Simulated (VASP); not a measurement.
# Ca4Ge3 (P6/mmm) in VASP: notebook

The runs below take Ca4Ge3 through single point, relaxation of cell and atoms, with PBE.

All numbers are computed with VASP 6.6.1; they aren't measurements. Logs are shortened: lines on timing, memory, paths and dates and some standing lists are left out, and cuts for length are marked.

**1. The cell of the first run**

It takes space group P6/mmm (No. 191, hexagonal). The conventional cell has a = 6.005 Å, b = 6.005 Å, c = 5.961 Å, α = 90.00°, β = 90.00°, γ = 120.00°. Within 3.8 Å of Ca (site symmetry 6mm) lie 8 Ca at 2.86 to 3.75 Å and 6 Ge at 3.38 Å. Ca (site symmetry -6m2) has 6 Ge at 3.45 Å and 9 Ca at 3.47 to 3.75 Å within 4.5 Å. Within 4.0 Å of Ge (site symmetry mmm) lie 4 Ge at 3.00 Å and 8 Ca at 3.38 to 3.45 Å.

The cell was generated, and may not be a known phase.

**2. Single point, PBE**

File INCAR:

```
SYSTEM = Ca4Ge3
ALGO = Fast ; EDIFF = 1E-6
ENCUT = 520 ; GGA = PE
ISIF = 2 ; ISMEAR = 0
LASPH = .True. ; LCHARG = .False.
LREAL = .False. ; LWAVE = .False.
NBANDS = 50 ; NELM = 60
PREC = Accurate ; SIGMA = 0.1
```

File KPOINTS:

```
k-points
0
Gamma
  3 3 4
  0 0 0
```

File POSCAR:

```
Ca4Ge3
1.0
    6.0049179500      0.0000000000      0.0000000000
   -3.0024589700      5.2004114900      0.0000000000
    0.0000000000      0.0000000000      5.9610255000
Ca Ge
4 3
Direct
    0.0000000000      0.0000000000      0.2603348200
    0.0000000000      0.0000000000      0.7396651800
    0.3333333300      0.6666666700      0.5000000000
    0.6666666700      0.3333333300      0.5000000000
    0.0000000000      0.5000000000      0.0000000000
    0.5000000000      0.0000000000      0.0000000000
    0.5000000000      0.5000000000      0.0000000000
```

Potentials or basis: VASP PAW PBE potentials, release 64 (Ca_sv, Ge_d).

On the command line:

```bash
$ cat potpaw_PBE.64/Ca_sv/POTCAR potpaw_PBE.64/Ge_d/POTCAR > POTCAR
$ mpirun -np 1 vasp_std > vasp.out
```

OUTCAR:

```text
SYSTEM = Ca4Ge3
   EDIFF = 1E-6
   ENCUT = 520
   GGA = PE
   ISIF = 2
   ISMEAR = 0
   LASPH = .True.
   LREAL = .False.
   NELM = 60
   PREC = Accurate

 ion  position               nearest neighbor table
   1  0.000  0.000  0.260-   2 2.86   2 3.10
   2  0.000  0.000  0.740-   1 2.86   1 3.10
   3  0.333  0.667  0.500-
   4  0.667  0.333  0.500-
   5  0.000  0.500  0.000-
   6  0.500  0.000  0.000-
   7  0.500  0.500  0.000-

  LATTYP: Found a hexagonal cell.
 ALAT       =     6.0049179500
 C/A-ratio  =     0.9926905829

  Lattice vectors:

 A1 = (   6.0049179500,   0.0000000000,   0.0000000000)
 A2 = (  -3.0024589700,   5.2004114900,   0.0000000000)
 A3 = (   0.0000000000,   0.0000000000,   5.9610255000)

Analysis of symmetry for initial positions (statically):
=====================================================================
 Subroutine PRICEL returns:
 Original cell was already a primitive cell.

 Routine SETGRP: Setting up the symmetry group for a
 hexagonal supercell.

 Subroutine GETGRP returns: Found 24 space group operations
 (whereof 24 operations were pure point group operations)
 out of a pool of 24 trial point group operations.

The static configuration has the point symmetry D_6h.

Analysis of symmetry for dynamics (positions and initial velocities):
=====================================================================
 Subroutine PRICEL returns:
 Original cell was already a primitive cell.

 Routine SETGRP: Setting up the symmetry group for a
 hexagonal supercell.

 Subroutine GETGRP returns: Found 24 space group operations
 (whereof 24 operations were pure point group operations)
 out of a pool of 24 trial point group operations.

The dynamic configuration has the point symmetry D_6h.

 Subroutine INISYM returns: Found 24 space group operations
 (whereof 24 operations are pure point group operations),
 and found     1 'primitive' translations

----------------------------------------------------------------------------------------

                                     Primitive cell

  volume of cell :     186.1512

  direct lattice vectors                    reciprocal lattice vectors
     6.004917950  0.000000000  0.000000000     0.166530169  0.096146238  0.000000000
    -3.002458970  5.200411490  0.000000000     0.000000000  0.192292476  0.000000000
     0.000000000  0.000000000  5.961025500     0.000000000  0.000000000  0.167756370

  length of vectors
     6.004917950  6.004917945  5.961025500     0.192292476  0.192292476  0.167756370

  position of ions in fractional coordinates (direct lattice)
     0.000000000  0.000000000  0.260334820
     0.000000000  0.000000000  0.739665180
     0.333333330  0.666666670  0.500000000
     0.666666670  0.333333330  0.500000000
     0.000000000  0.500000000  0.000000000
     0.500000000  0.000000000  0.000000000
     0.500000000  0.500000000  0.000000000

  ion indices of the primitive-cell ions
   primitive index   ion index
                 1           1
                 2           2
                 3           3
                 4           4
                 5           5
                 6           6
                 7           7

----------------------------------------------------------------------------------------

 KPOINTS: k-points

Automatic generation of k-mesh.
 Grid dimensions read from file:
 generate k-points for:    3    3    4

 Generating k-lattice:

  Cartesian coordinates                     Fractional coordinates (reciprocal lattice)
     0.055510056  0.032048746  0.000000000     0.333333333  0.000000000  0.000000000
     0.000000000  0.064097492  0.000000000     0.000000000  0.333333333  0.000000000
     0.000000000  0.000000000  0.041939093     0.000000000  0.000000000  0.250000000

  Length of vectors
     0.064097492  0.064097492  0.041939093

  Shift w.r.t. Gamma in fractional coordinates (k-lattice)
     0.000000000  0.000000000  0.000000000

 Subroutine IBZKPT returns following result:
 ===========================================

 Found      9 irreducible k-points:

 Following reciprocal coordinates:
            Coordinates               Weight
  0.000000  0.000000  0.000000      1.000000
  0.333333  0.000000  0.000000      6.000000
  0.333333  0.333333  0.000000      2.000000
  0.000000  0.000000  0.250000      2.000000
  0.333333  0.000000  0.250000     12.000000
  0.333333  0.333333  0.250000      4.000000
  0.000000  0.000000  0.500000      1.000000
  0.333333  0.000000  0.500000      6.000000
  0.333333  0.333333  0.500000      2.000000
   k-points           NKPTS =      9   k-points in BZ     NKDIM =      9   number of bands    NBANDS=     50
   number of dos      NEDOS =    301   number of ions     NIONS =      7
   total plane-waves  NPLWV = 110592
   dimension x,y,z NGX =    48 NGY =   48 NGZ =   48
   dimension x,y,z NGXF=    96 NGYF=   96 NGZF=   96
   ions per type =               4   3
[... 35 lines left out ...]
  Thomas-Fermi vector in A             =   2.379849
   LORBIT       =      0    0 simple, 1 ext, 2 COOP (PROOUT), +10 PAW based schemes
   GGA     = PE    functional components
   LHFCALC =     F    Hartree Fock is set to
   AEXX    =    0.0000 exact exchange contribution
   IVDW    =     0    specifies the selected vdW correction
   LEPSILON=     F    determine dielectric tensor
   LRPA    =     F    only Hartree local field effects (RPA)
 non-spin polarized calculation
 RMM-DIIS sequential band-by-band and
 Gauss-broadening in eV      SIGMA  =   0.10
  energy-cutoff  :      520.00
  volume of cell :      186.15
 maximum number of plane-waves:      5044
 NGX is ok and might be reduce to    48

 number of electron      82.0000035 magnetization

 Free energy of the ion-electron system (eV)
  ---------------------------------------------------
  ext. energy  EPLUGINS =         0.00000000
  ---------------------------------------------------
  free energy    TOTEN  =       -22.82239893 eV

  energy without entropy =      -22.79551303  energy(sigma->0) =      -22.80895598

 E-fermi :   3.7137     XC(G=0):  -9.4257

 val. band max:        3.6721064166   @ k =   0.3333   0.0000   0.0000
 cond. band min:       3.7907008238   @ k =   0.3333   0.0000   0.2500
 fundamental gap:      0.1185944072
 Fermi energy:         3.7137202789

 k-point     1 :       0.0000    0.0000    0.0000
  band No.  band energies     occupation
      1     -37.6886      2.00000
      2     -37.5562      2.00000
      3     -37.3681      2.00000
      4     -37.3358      2.00000
      5     -20.1896      2.00000
      6     -20.1736      2.00000
[... 42 lines left out ...]
     49       6.8879      0.00000
     50       6.9588      0.00000

 k-point     2 :       0.3333    0.0000    0.0000
  band No.  band energies     occupation
      1     -37.6883      2.00000
      2     -37.5562      2.00000
      3     -37.3616      2.00000
      4     -37.3427      2.00000
      5     -20.1783      2.00000
      6     -20.1656      2.00000
[... 42 lines left out ...]
     49       6.1689      0.00000
     50       6.6540      0.00000

 k-point     3 :       0.3333    0.3333    0.0000
  band No.  band energies     occupation
      1     -37.6881      2.00000
      2     -37.5562      2.00000
      3     -37.3522      2.00000
      4     -37.3522      2.00000
      5     -20.1636      2.00000
      6     -20.1559      2.00000
[... 42 lines left out ...]
     49       6.3734      0.00000
     50       6.5575      0.00000

 k-point     4 :       0.0000    0.0000    0.2500
  band No.  band energies     occupation
      1     -37.6736      2.00000
      2     -37.5718      2.00000
      3     -37.3681      2.00000
      4     -37.3358      2.00000
      5     -20.1894      2.00000
      6     -20.1736      2.00000
[... 204 lines left out ...]
 k-point     8 :       0.3333    0.0000    0.5000
  band No.  band energies     occupation
      1     -37.6508      2.00000
      2     -37.5948      2.00000
      3     -37.3615      2.00000
      4     -37.3427      2.00000
      5     -20.1782      2.00000
      6     -20.1655      2.00000
[... 42 lines left out ...]
     49       6.4524      0.00000
     50       6.5615      0.00000

 k-point     9 :       0.3333    0.3333    0.5000
  band No.  band energies     occupation
      1     -37.6506      2.00000
      2     -37.5948      2.00000
      3     -37.3522      2.00000
      4     -37.3522      2.00000
      5     -20.1636      2.00000
      6     -20.1558      2.00000
[... 42 lines left out ...]
     49       6.1663      0.00000
     50       6.6576      0.00000

------------------------ aborting loop because EDIFF is reached ----------------------------------------

  FORCE on cell =-STRESS in cart. coord.  units (eV):
  Direction    XX          YY          ZZ          XY          YZ          ZX
  --------------------------------------------------------------------------------------
  -------------------------------------------------------------------------------------
  Total       -0.7373534     -0.7373534     -1.1702936     -0.0000000      0.0000000      0.0000000
  in kB       -6.3462984     -6.3462984    -10.0725546     -0.0000000      0.0000000      0.0000000
  external PRESSURE =      -7.5883838 kB  Pullay stress =       0.0000000 kB

 VOLUME and BASIS-vectors are now :
 -----------------------------------------------------------------------------
  energy-cutoff  :      520.00
  volume of cell :      186.15
      direct lattice vectors                 reciprocal lattice vectors
     6.004917950  0.000000000  0.000000000     0.166530169  0.096146238  0.000000000
    -3.002458970  5.200411490  0.000000000     0.000000000  0.192292476  0.000000000
     0.000000000  0.000000000  5.961025500     0.000000000  0.000000000  0.167756370

 POSITION                                       TOTAL-FORCE (eV/Angst)
 -----------------------------------------------------------------------------------
      0.00000      0.00000      1.55186        -0.000000      0.000000     -2.052313
      0.00000      0.00000      4.40916        -0.000000     -0.000000      2.052313
     -0.00000      3.46694      2.98051         0.000000     -0.000000     -0.000000
      3.00246      1.73347      2.98051        -0.000000      0.000000      0.000000
     -1.50123      2.60021      0.00000        -0.000000      0.000000      0.000000
      3.00246      0.00000      0.00000        -0.000000      0.000000      0.000000
      1.50123      2.60021      0.00000        -0.000000      0.000000      0.000000
 -----------------------------------------------------------------------------------
    total drift:                               -0.000000      0.000000      0.000000

  FREE ENERGIE OF THE ION-ELECTRON SYSTEM (eV)
  ---------------------------------------------------
  free  energy   TOTEN  =       -22.8223989312 eV

  energy  without entropy=      -22.7955130312  energy(sigma->0) =      -22.80895598
```

Run time: 13 min. Hardware: 1 thread of Oxide Virtual Turin-like, shared host; peak memory 0.33 GiB.

What came out:

| Item | Value |
| --- | --- |
| Free energy | -22.8224 eV |
| Pressure | -0.8 GPa |
| Largest force | 2.052 eV/Å |
| Band gap on the k mesh | zero (bands 41 and 42 overlap by 1.12 eV) |

Forces on the atoms (eV/Å):
```
Ca   0.000  0.000 -2.052
Ca   0.000  0.000  2.052
Ca   0.000  0.000  0.000
Ca   0.000  0.000  0.000
Ge   0.000  0.000  0.000
Ge   0.000  0.000  0.000
Ge   0.000  0.000  0.000
```

Stress tensor (GPa, compression positive):
```
-0.63  0.00  0.00
 0.00 -0.63  0.00
 0.00  0.00 -1.01
```

Levels at points of the mesh, in eV from the Fermi level:
```
           k point  band 38  band 39  band 40  band 41  band 42  band 43  band 44  band 45
(0.00, 0.00, 0.00)    -2.20    -2.06    -0.22    -0.22     0.20     0.20     0.36     2.09
(0.00, 0.00, 0.50)    -2.19    -0.30    -0.30     0.11     0.25     0.25     1.70     2.51
```

Caveat: the k points lie up to 0.40 Å⁻¹ apart, too coarse for converged energies and pressures of a metal; forces of over 1 eV/Å act on the atoms, so gaps and moduli don't describe the material at rest.

**3. Relaxation of cell and atoms, PBE**

File INCAR:

```
SYSTEM = Ca4Ge3
ALGO     = Fast           ! electronic algorithm
EDIFF    = 1E-6           ! SCF threshold, eV
EDIFFG   = -0.04          ! ionic threshold
ENCUT    = 600            ! plane-wave cutoff, eV
GGA      = PE             ! functional
IBRION   = 2              ! ionic algorithm
ISIF     = 3              ! what is computed and relaxed
ISMEAR   = 0              ! smearing method
LASPH    = .True.         ! aspherical terms in the spheres
LCHARG   = .False.        ! write CHGCAR
LREAL    = .False.        ! projectors in reciprocal space
LWAVE    = .False.        ! write WAVECAR
NELM     = 100            ! most SCF steps
NSW      = 90             ! ionic steps
PREC     = Accurate       ! precision mode
SIGMA    = 0.1            ! smearing width, eV
```

KPOINTS is that of step 2.

POSCAR is that of step 2.

Potentials or basis: VASP PAW PBE potentials, release 64 (Ca_sv, Ge_d).

On the command line:

```bash
$ cat potpaw_PBE.64/Ca_sv/POTCAR potpaw_PBE.64/Ge_d/POTCAR > POTCAR
$ mpirun -np 1 vasp_std > vasp.out
```

Wall time 29 min (1 thread of Oxide Virtual Turin-like, shared host); peak memory 0.35 GiB.

It converged, with:

| Item | Value |
| --- | --- |
| Free energy | -23.1895 eV |
| Relaxed volume | 26.18 Å³/atom |
| Relaxed cell | a = 5.973 Å, b = 5.973 Å, c = 5.930 Å, α = 90.00°, β = 90.00°, γ = 120.00° |
| Space group after relaxing (to 0.1 Å) | P6/mmm (No. 191) |
| Energy gained by relaxing | 52.4 meV/atom |
| Ionic steps | 5 |
| Pressure after relaxing | 0.0 GPa |
| Largest force after relaxing | 0.010 eV/Å |
| Band gap on the k mesh | zero (bands 41 and 42 overlap by 0.98 eV) |

Forces on the atoms (eV/Å):
```
Ca   0.000  0.000 -0.010
Ca   0.000  0.000  0.010
Ca   0.000  0.000  0.000
Ca   0.000  0.000  0.000
Ge   0.000  0.000  0.000
Ge   0.000  0.000  0.000
Ge   0.000  0.000  0.000
```

Stress tensor (GPa, compression positive):
```
-0.05  0.00  0.00
 0.00 -0.05  0.00
 0.00  0.00  0.14
```

The path:
| step | energy change (eV) | largest force (eV/Å) | pressure (GPa) | volume (Å³) |
| --- | --- | --- | --- | --- |
| 1 | 0.0000 | 2.0527 | -0.36 | 186.15 |
| 2 | -0.2995 | 0.9221 | -0.20 | 184.55 |
| 3 | -0.3656 | 0.0598 | -0.06 | 183.36 |
| 4 | -0.3658 | 0.0079 | -0.04 | 183.44 |
| 5 | -0.3671 | 0.0095 | 0.02 | 183.23 |

Final structure:
```
Ca Ge
1.0
     5.97333    0.00000    0.00000
    -2.98667    5.17306    0.00000
     0.00000    0.00000    5.92962
Ca Ge
4 3
Direct
  0.00000 0.00000 0.23192
  0.00000 0.00000 0.76808
  0.33333 0.66667 0.50000
  0.66667 0.33333 0.50000
  0.00000 0.50000 0.00000
  0.50000 0.00000 0.00000
  0.50000 0.50000 0.00000
```

Levels at points of the mesh, in eV from the Fermi level:
```
           k point  band 37  band 38  band 39  band 40  band 41  band 42  band 43  band 44  band 45  band 46
(0.00, 0.00, 0.00)    -2.34    -2.34    -2.02    -0.27    -0.27     0.35     0.35     0.71     2.30     2.30
(0.00, 0.00, 0.50)    -2.34    -2.34    -0.26    -0.26     0.06     0.46     0.46     1.97     2.48     2.74
```

Caveat: the k points lie up to 0.40 Å⁻¹ apart in the final cell, too coarse for converged energies and pressures of a metal.

**4. Single point, PBE**

This run uses another cell than the first one, of 26.04 Å³/atom.

File INCAR:

```
SYSTEM = Ca4Ge3
ALGO     = Fast           ! electronic algorithm
EDIFF    = 1E-6           ! SCF threshold, eV
ENCUT    = 520            ! plane-wave cutoff, eV
GGA      = PE             ! functional
ISIF     = 2              ! what is computed and relaxed
ISMEAR   = 0              ! smearing method
LASPH    = .TRUE.         ! aspherical terms in the spheres
LCHARG   = .TRUE.         ! write CHGCAR
LELF     = .TRUE.         ! ELF
LREAL    = .FALSE.        ! projectors in reciprocal space
LVHAR    = .TRUE.       
LWAVE    = .FALSE.        ! write WAVECAR
NBANDS   = 50             ! bands
NELM     = 60             ! most SCF steps
PREC     = Accurate       ! precision mode
SIGMA    = 0.1            ! smearing width, eV
```

File KPOINTS:

```
k-points
0
G
  6 6 6
  0 0 0
```

File POSCAR:

```
Ca4Ge3
1.0
    5.8967815263      0.0000000000      0.0000000000
   -2.9483907632      5.1067626024      0.0000000000
    0.0000000000      0.0000000000      6.0523870114
Ca Ge
4 3
Direct
    0.0000000000      0.0000000000      0.2310098340
    0.0000000000      0.0000000000      0.7689901660
    0.3333333333      0.6666666667      0.5000000000
    0.6666666667      0.3333333333      0.5000000000
    0.0000000000      0.5000000000      0.0000000000
    0.5000000000      0.0000000000      0.0000000000
    0.5000000000      0.5000000000      0.0000000000
```

On the command line:

```bash
$ cat potpaw_PBE.64/Ca_sv/POTCAR potpaw_PBE.64/Ge_d/POTCAR > POTCAR
$ mpirun -np 1 vasp_std > vasp.out
```

It took 39 min on 1 thread of Oxide Virtual Turin-like, shared host; peak memory 0.41 GiB.

It converged, with:

```yaml
Free_energy: -22.8531 eV
Pressure: 0.1 GPa
Largest_force: 0.015 eV/Å
Band_gap_on_the_k_mesh: zero (bands 41 and 42 overlap by 0.97 eV)
```

Forces in eV/Å, atoms in the order of the input:
```
Ca   0.000  0.000  0.015
Ca   0.000  0.000 -0.015
Ca   0.000  0.000  0.000
Ca   0.000  0.000  0.000
Ge   0.000  0.000  0.000
Ge   0.000  0.000  0.000
Ge   0.000  0.000  0.000
```

Levels at points of the mesh, in eV from the Fermi level:
```csv
k point,band 39,band 40,band 41,band 42,band 43,band 44
"(0.00, 0.00, 0.00)",-2.23,-0.48,-0.48,0.30,0.30,0.65
"(0.50, 0.00, 0.00)",-0.67,-0.37,-0.31,-0.20,0.28,0.69
"(0.00, 0.00, 0.50)",-0.40,-0.40,-0.26,0.39,0.39,1.77
"(0.50, 0.00, 0.50)",-0.34,-0.25,-0.06,0.67,0.76,0.97
```

**5. The runs side by side**

```csv
task,cell,k mesh,cutoff (eV),gap on the mesh (eV),pressure (GPa),largest force (eV/Å)
single point,"a = 6.005, b = 6.005, c = 5.961 Å, angles 90.0, 90.0, 120.0°, 7 atoms, atomic positions A",3 × 3 × 4,520,none,-0.8,2.05
relaxation of cell and atoms,"relaxed from a = 6.005, b = 6.005, c = 5.961 Å, angles 90.0, 90.0, 120.0°, 7 atoms, atomic positions A",3 × 3 × 4,600,none,0.0,0.01
single point,"a = 5.897, b = 5.897, c = 6.052 Å, angles 90.0, 90.0, 120.0°, 7 atoms, atomic positions B",6 × 6 × 6,520,none,0.1,0.02
```

Alike in all rows: level PBE; potentials or basis VASP PAW PBE potentials, release 64 (Ca_sv, Ge_d); no spin polarisation; smearing gaussian 0.1 eV.

Caveats: some runs use coarse meshes; forces of over 1 eV/Å act on the atoms, so gaps and moduli don't describe the material at rest (at least some runs).

Absolute energies hang on the potentials; compare differences alone.

The gap in the log of VASP goes by the Fermi energy; the results here count the filled bands.